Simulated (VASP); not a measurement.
# CoPtO2 (R-3m) in VASP: notebook

The runs below take CoPtO2 through single point, with PBE, LDA.

Program: VASP 6.6.1. These are calculated values, not measurements. Logs are shortened: lines on timing, memory, paths and dates and some standing lists are left out, and cuts for length are marked.

### 1 The cell of the first run

The structure is trigonal, space group R-3m (No. 166). Conventional cell: a = 2.855 Å, b = 2.855 Å, c = 17.883 Å, α = 90.00°, β = 90.00°, γ = 120.00°. Co (site symmetry -3m) has 6 O at 1.91 Å within 2.5 Å. Within 2.7 Å of Pt (site symmetry -3m) lie 2 O at 2.01 Å. O (site symmetry 3m) has 3 Co at 1.91 Å and 1 Pt at 2.01 Å within 2.5 Å.

### 2 Single point, PBE

File INCAR:

```
SYSTEM = CoPtO2
  PREC = Accurate
  ENCUT = 520
  EDIFF = 1E-6
  ISMEAR = 0
  SIGMA = 0.1
  LREAL = .False.
  LASPH = .True.
  NELM = 100
  ALGO = Normal
  ISIF = 2
  LWAVE = .False.
  LCHARG = .False.
  GGA = PE
  NBANDS = 24
```

File KPOINTS:

```
regular mesh
0
Gamma
  18 18 18
  0 0 0
```

File POSCAR:

```
CoPtO2
1.0
    1.4273949777      0.8241068746      5.9610846707
   -1.4273949777      0.8241068746      5.9610846707
    0.0000000000     -1.6482137492      5.9610846707
Co Pt O
1 1 2
Direct
    0.5000000000      0.5000000000      0.5000000000
    0.0000000000      0.0000000000      0.0000000000
    0.8876528273      0.8876528273      0.8876528273
    0.1123471727      0.1123471727      0.1123471727
```

Potentials or basis: VASP PAW PBE potentials, release 64 (Co, Pt, O).

Run with:

```console
> cat potpaw_PBE.64/Co/POTCAR potpaw_PBE.64/Pt/POTCAR potpaw_PBE.64/O/POTCAR > POTCAR
> mpirun -np 1 vasp_std > vasp.out
```

OUTCAR:

```text
SYSTEM = CoPtO2
   PREC = Accurate
   ENCUT = 520
   EDIFF = 1E-6
   ISMEAR = 0
   LREAL = .False.
   LASPH = .True.
   NELM = 100
   ISIF = 2
   GGA = PE

 ion  position               nearest neighbor table
   1  0.500  0.500  0.500-   4 1.91   3 1.91   4 1.91   4 1.91   3 1.91   3 1.91
   2  0.000  0.000  0.000-   3 2.01   4 2.01
   3  0.888  0.888  0.888-   1 1.91   1 1.91   1 1.91   2 2.01
   4  0.112  0.112  0.112-   1 1.91   1 1.91   1 1.91   2 2.01

  LATTYP: Found a trigonal (rhomboedric) cell.
 ALAT       =     6.1847505216
 COS(alpha) =     0.8934695031

  Lattice vectors:

 A1 = (   1.4273949777,   0.8241068746,   5.9610846707)
 A2 = (  -1.4273949777,   0.8241068746,   5.9610846707)
 A3 = (   0.0000000000,  -1.6482137492,   5.9610846707)

Analysis of symmetry for initial positions (statically):
=====================================================================
 Subroutine PRICEL returns:
 Original cell was already a primitive cell.

 Routine SETGRP: Setting up the symmetry group for a
 trigonal (rhombohedral) supercell.

 Subroutine GETGRP returns: Found 12 space group operations
 (whereof 12 operations were pure point group operations)
 out of a pool of 12 trial point group operations.

The static configuration has the point symmetry D_3d.

Analysis of symmetry for dynamics (positions and initial velocities):
=====================================================================
 Subroutine PRICEL returns:
 Original cell was already a primitive cell.

 Routine SETGRP: Setting up the symmetry group for a
 trigonal (rhombohedral) supercell.

 Subroutine GETGRP returns: Found 12 space group operations
 (whereof 12 operations were pure point group operations)
 out of a pool of 12 trial point group operations.

The dynamic configuration has the point symmetry D_3d.

 Subroutine INISYM returns: Found 12 space group operations
 (whereof 12 operations are pure point group operations),
 and found     1 'primitive' translations

----------------------------------------------------------------------------------------

                                     Primitive cell

  volume of cell :      42.0731

  direct lattice vectors                    reciprocal lattice vectors
     1.427394978  0.824106875  5.961084671     0.350288468  0.202239141  0.055918235
    -1.427394978  0.824106875  5.961084671    -0.350288468  0.202239141  0.055918235
     0.000000000 -1.648213749  5.961084671     0.000000000 -0.404478283  0.055918235

  length of vectors
[... 82 lines left out ...]
   LSORBIT =      F    spin-orbit coupling
   LASPH  =      T    aspherical Exc in radial PAW
   ENCUT  =  520.0 eV  38.22 Ry    6.18 a.u.  11.50 11.50 11.50*2*pi/ulx,y,z
   NELM   =    100;   NELMIN=  2; NELMDL= -5     # of ELM steps
   EDIFF  = 0.1E-05   stopping-criterion for ELM
   LREAL  =      F    real-space projection
   EDIFFG = 0.1E-04   stopping-criterion for IOM
   NSW    =      0    number of steps for IOM
   IBRION =     -1    ionic relax: 0-MD 1-quasi-New 2-CG
   NFREE  =      0    steps in history (QN), initial steepest desc. (CG)
   ISIF   =      2    stress and relaxation
   ISYM   =      2    0-nonsym 1-usesym 2-fastsym
   POTIM  = 0.5000    time-step for ionic-motion
   TEBEG  =    0.0;   TEEND  =   0.0 temperature during run
   PSTRESS=    0.0 pullay stress
   NELECT =      31.0000    total number of electrons
   NUPDOWN=      -1.0000    fix difference up-down
   EMIN   =  10.00;   EMAX   =-10.00  energy-range for DOS
   EFERMI =   0.00;   METHOD = LEGACY
   ISMEAR =     0;   SIGMA  =   0.10  broadening in eV -4-tet -1-fermi 0-gaus
   EFERMI_NEDOS =   21; number of points for ismear=-14 and -15
   IALGO  =     38    algorithm
   IMIX   =      4    mixing-type and parameters
     AMIX     =   0.40;   BMIX     =  1.00
     AMIX_MAG =   1.60;   BMIX_MAG =  1.00
  volume/ion in A,a.u.               =      10.52        70.98
  Fermi-wavevector in a.u.,A,eV,Ry     =   1.478634  2.794213 29.747208  2.186358
  Thomas-Fermi vector in A             =   2.592891
   LORBIT       =      0    0 simple, 1 ext, 2 COOP (PROOUT), +10 PAW based schemes
   GGA     = PE    functional components
   LHFCALC =     F    Hartree Fock is set to
   AEXX    =    0.0000 exact exchange contribution
   IVDW    =     0    specifies the selected vdW correction
   LEPSILON=     F    determine dielectric tensor
   LRPA    =     F    only Hartree local field effects (RPA)
 non-spin polarized calculation
 Gauss-broadening in eV      SIGMA  =   0.10
  energy-cutoff  :      520.00
  volume of cell :       42.07
 maximum number of plane-waves:      1150
 NGX is ok and might be reduce to    48
   NGX = 23   NGY = 23   NGZ = 23

 number of electron      30.9999998 magnetization

 Free energy of the ion-electron system (eV)
  ---------------------------------------------------
  ext. energy  EPLUGINS =         0.00000000
  ---------------------------------------------------
  free energy    TOTEN  =       -26.45567416 eV

  energy without entropy =      -26.45204091  energy(sigma->0) =      -26.45385754

 E-fermi :   8.3004     XC(G=0): -12.5364

 val. band max:        8.2632760862   @ k =  -0.3333   0.5000   0.2778
 cond. band min:       8.3533122131   @ k =  -0.3333  -0.3333   0.1667
 fundamental gap:      0.0900361269
 Fermi energy:         8.3004396662

 k-point     1 :       0.0000    0.0000    0.0000
  band No.  band energies     occupation
      1     -13.0480      2.00000
      2     -11.2071      2.00000
      3      -1.0853      2.00000
      4       1.5457      2.00000
      5       1.9604      2.00000
      6       1.9604      2.00000
[... 637 lines left out ...]
     23      21.9551      0.00000
     24      22.4971      0.00000

 [... further k-points ...]
[... 5 lines left out ...]
  --------------------------------------------------------------------------------------
  -------------------------------------------------------------------------------------
  Total       -0.0000391     -0.0000391      0.1052077     -0.0000000      0.0000000      0.0000000
  in kB       -0.0014902     -0.0014902      4.0063968     -0.0000000      0.0000000      0.0000000
  external PRESSURE =       1.3344721 kB  Pullay stress =       0.0000000 kB

 VOLUME and BASIS-vectors are now :
 -----------------------------------------------------------------------------
  energy-cutoff  :      520.00
  volume of cell :       42.07
      direct lattice vectors                 reciprocal lattice vectors
     1.427394978  0.824106875  5.961084671     0.350288468  0.202239141  0.055918235
    -1.427394978  0.824106875  5.961084671    -0.350288468  0.202239141  0.055918235
     0.000000000 -1.648213749  5.961084671     0.000000000 -0.404478283  0.055918235

 POSITION                                       TOTAL-FORCE (eV/Angst)
 -----------------------------------------------------------------------------------
      0.00000      0.00000      8.94163         0.000000      0.000000      0.000000
      0.00000      0.00000      0.00000        -0.000000      0.000000      0.000000
      0.00000      0.00000     15.87412        -0.000000     -0.000000      0.018654
      0.00000      0.00000      2.00913        -0.000000      0.000000     -0.018654
 -----------------------------------------------------------------------------------
    total drift:                               -0.000000     -0.000000      0.000000

  FREE ENERGIE OF THE ION-ELECTRON SYSTEM (eV)
  ---------------------------------------------------
  free  energy   TOTEN  =       -26.4556741640 eV

  energy  without entropy=      -26.4520409070  energy(sigma->0) =      -26.45385754
```

stdout:

```text
POSCAR found type information on POSCAR CoPtO
 POSCAR found :  3 types and       4 ions
 scaLAPACK will be used
 LDA part: xc-table for (Slater+PW92), standard interpolation
 POSCAR, INCAR and KPOINTS ok, starting setup
 FFT: planning ... GRIDC
 FFT: planning ... GRID_SOFT
 FFT: planning ... GRID
 WAVECAR not read
 entering main loop
```

Wall time 21 min (1 thread of Intel Xeon 6975P-C (Granite Rapids), shared host); peak memory 0.81 GiB.

What came out:

| Property | Result |
| --- | --- |
| Free energy | -26.4557 eV |
| Pressure | 0.1 GPa |
| Largest force | 0.019 eV/Å |

Forces on the atoms (eV/Å):
```
Co   0.000  0.000  0.000
Pt   0.000  0.000  0.000
O    0.000  0.000  0.019
O    0.000  0.000 -0.019
```

Caveat: spin-orbit coupling is left out, which moves the levels of the heavy elements; an odd number of electrons without spin polarisation forces a metal; a magnetic or distorted state may lie lower; the run has no spin polarisation; semilocal functionals often make such compounds metallic where correlation or magnetic order opens a gap, which also shifts bond lengths. With open d or f shells a metallic result of PBE can be an artefact of self-interaction; +U or a hybrid may open a gap.

### 3 Single point, LDA

File INCAR:

```
SYSTEM = CoPtO2
PREC = Accurate
ENCUT = 520
EDIFF = 1E-6
ISMEAR = 0
SIGMA = 0.1
LREAL = .FALSE.
LASPH = .TRUE.
NELM = 100
ALGO = Normal
ISIF = 2
LWAVE = .FALSE.
LCHARG = .TRUE.
GGA = CA
LELF = .TRUE.
LVHAR = .TRUE.
NBANDS = 24
```

File KPOINTS:

```
Automatic mesh
0
G
  18 18 18
  0 0 0
```

POSCAR is that of step 2.

Potentials or basis: VASP PAW LDA potentials, release 64 (Co, Pt, O).

Run with:

```console
> cat potpaw_LDA.64/Co/POTCAR potpaw_LDA.64/Pt/POTCAR potpaw_LDA.64/O/POTCAR > POTCAR
> mpirun -np 1 vasp_std > vasp.out
```

Wall time 36 min (1 thread of Intel Xeon 6975P-C, shared host); peak memory 0.76 GiB.

It converged, with:

```yaml
Free_energy: -30.7546 eV
Pressure: -16.6 GPa
Largest_force: 0.165 eV/Å
```

Forces on the atoms (eV/Å):
```
Co   0.000  0.000  0.000
Pt   0.000  0.000  0.000
O    0.000  0.000 -0.165
O    0.000  0.000  0.165
```

Stress tensor (GPa, compression positive):
```
-15.82   0.00   0.00
  0.00 -15.82   0.00
  0.00   0.00 -18.27
```

Levels at points of the mesh, in eV from the Fermi level:
| k point | band 14 | band 15 | band 16 | band 17 | band 18 | band 19 |
| --- | --- | --- | --- | --- | --- | --- |
| (0.00, 0.00, 0.00) | -1.52 | -1.52 | -1.31 | 1.82 | 1.82 | 2.74 |
| (0.50, 0.00, 0.00) | -0.82 | 0.07 | 0.94 | 1.24 | 1.26 | 2.54 |
| (0.50, 0.50, 0.00) | -0.88 | 0.07 | 0.11 | 1.68 | 2.13 | 2.55 |
| (0.50, 0.50, 0.50) | -0.69 | -0.64 | -0.64 | 1.37 | 1.37 | 3.93 |

Caveat: spin-orbit coupling is left out, which moves the levels of the heavy elements; an odd number of electrons without spin polarisation forces a metal; a magnetic or distorted state may lie lower; the run has no spin polarisation; semilocal functionals often make such compounds metallic where correlation or magnetic order opens a gap, which also shifts bond lengths.
